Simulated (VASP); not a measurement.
In2SbAs, 4 atoms in the cell. The structure is trigonal, space group P3m1 (No. 156). Conventional cell: a = 4.470 Å, b = 4.470 Å, c = 7.360 Å, α = 90.00°, β = 90.00°, γ = 120.00°. Within 3.5 Å of As (site symmetry 3m) lie 4 In at 2.65 to 2.71 Å. Sb (site symmetry 3m) has 4 In at 2.79 to 2.84 Å within 3.7 Å. In (site symmetry 3m) has 1 As at 2.65 Å and 3 Sb at 2.79 Å within 3.5 Å. Within 3.6 Å of In (site symmetry 3m) lie 3 As at 2.71 Å and 1 Sb at 2.84 Å. 

| Item | Value |
| --- | --- |
| Program | VASP 6.6.1 |
| Task | single point |
| Functional | PBE |
| Potentials or basis | VASP PAW PBE potentials, release 64 (As, Sb, In_d) |
| Cutoff | 500 eV |
| k mesh | 6 × 6 × 2 |
| Occupations | fermi-dirac, width 0.02 eV |
| Spin | no spin polarisation |
| Dipole correction | no |
| Further INCAR settings | ALGO = Normal; EDIFF = 1e-06; NBANDS = 26 |

Potentials or basis: VASP PAW PBE potentials, release 64 (As, Sb, In_d).

Run with:

```console
$ cat potpaw_PBE.64/As/POTCAR potpaw_PBE.64/Sb/POTCAR potpaw_PBE.64/In_d/POTCAR > POTCAR
$ mpirun -np 1 vasp_std > vasp.out
```

Hardware: 1 thread of Intel Xeon 8481C (shared host).

How long does it take, and how much memory?

It took 50 s on 1 thread of Intel Xeon 8481C, with other jobs on the host, peak memory 0.27 GiB. Counts: scf iterations 14, k points 14.
